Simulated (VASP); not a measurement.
The system is P3N2.

```
P N
1.0
     2.76974    1.59911    5.04135
    -2.76974    1.59911    5.04135
     0.00000   -3.19823    5.04135
P N
6 4
Direct
  0.05625 0.44375 0.75000
  0.75000 0.05625 0.44375
  0.44375 0.75000 0.05625
  0.94375 0.55625 0.25000
  0.25000 0.94375 0.55625
  0.55625 0.25000 0.94375
  0.85218 0.85218 0.85218
  0.64782 0.64782 0.64782
  0.14782 0.14782 0.14782
  0.35218 0.35218 0.35218
```

| Quantity | Value |
| --- | --- |
| Program | VASP 6.6.1 |
| Task | relaxation of cell and atoms |
| Functional | PBE |
| Potentials or basis | VASP PAW PBE potentials, release 64 (P, N) |
| Cutoff | 600 eV |
| k mesh | 6 × 6 × 6 |
| Occupations | gaussian, width 0.1 eV |
| Spin | no spin polarisation |

At the start: pressure -7.7 GPa; volume 13.40 Å³/atom.

**Question.** Where does the relaxation end?

**Answer.** Over 54 steps the energy falls by 1087.6 meV/atom and the volume is 10.32 Å³/atom (-23.0 %); space group R-3c (No. 167, to 0.1 Å) before, R-3m (No. 166, to 0.1 Å).

Step by step:
| step | energy change (eV) | largest force (eV/Å) | pressure (GPa) | volume (Å³) |
| --- | --- | --- | --- | --- |
| 1 | 0.0000 | 0.3454 | -7.66 | 133.97 |
| 3 | -0.3344 | 0.5393 | 1.12 | 121.87 |
| 5 | -0.8024 | 0.3015 | 1.50 | 118.12 |
| 7 | -0.8652 | 0.2053 | 2.09 | 116.58 |
| 9 | -0.9004 | 0.3225 | -1.39 | 120.04 |
| 11 | -1.2529 | 1.0808 | -2.59 | 122.99 |
| 13 | -2.9999 | 0.9046 | 3.92 | 136.85 |
| 15 | -3.0672 | 1.2084 | 2.34 | 134.76 |
| 17 | -3.1172 | 1.0879 | 2.79 | 135.92 |
| 19 | -3.1983 | 0.9828 | 3.22 | 137.74 |
| 21 | -3.6387 | 1.1523 | 1.61 | 140.05 |
| 23 | -5.2564 | 0.9689 | -5.07 | 149.11 |
| 25 | -5.6690 | 0.2997 | -8.87 | 154.61 |
| 27 | -6.4725 | 1.0406 | -7.51 | 144.25 |
| 29 | -6.6167 | 1.5018 | -6.98 | 140.73 |
| 31 | -7.8182 | 2.1877 | 7.09 | 115.97 |
| 33 | -8.8492 | 1.3707 | 5.75 | 109.66 |
| 35 | -8.9778 | 1.3661 | 15.81 | 95.78 |
| 37 | -9.0463 | 1.8924 | 19.60 | 94.04 |
| 39 | -9.1951 | 1.6710 | 35.61 | 88.99 |
| 41 | -9.3664 | 0.4098 | 35.21 | 89.52 |
| 43 | -10.7064 | 0.5153 | 6.23 | 99.73 |
| 45 | -10.7898 | 0.6863 | -0.81 | 103.43 |
| 47 | -10.8422 | 0.2386 | -0.23 | 103.55 |
| 49 | -10.8515 | 0.2073 | -0.24 | 103.53 |
| 51 | -10.8678 | 0.1047 | -0.03 | 103.25 |
| 53 | -10.8760 | 0.0420 | -0.02 | 103.23 |
| 54 | -10.8760 | 0.0299 | 0.08 | 103.19 |

Final structure:
```xyz
10
Lattice="3.1341 1.8095 3.0325 -3.1341 1.8095 3.0325 0.0000 -3.6190 3.0325" Properties=species:S:1:pos:R:3 pbc="T T T"
P     0.0003   -1.8095    3.7906
P     1.5669    0.9050    3.7906
P    -1.5672    0.9045    3.7906
P    -0.0003    1.8095    5.3068
P    -1.5669   -0.9050    5.3068
P     1.5672   -0.9045    5.3068
N     0.0000    0.0000    7.5453
N     0.0000    0.0000    6.1009
N     0.0000    0.0000    1.5522
N     0.0000    0.0000    2.9965
```

Caveat: the volume moved by over 15 % at a fixed basis, so the end points are rough.

Cost: the PBE cell relaxation behind this (10 atoms in its input) took 51 min of wall time on one MPI rank of Intel Xeon 6975P-C (Granite Rapids). Command: `mpirun -np 1 vasp_std > vasp.out`. The host was shared with other jobs, which can slow a run.
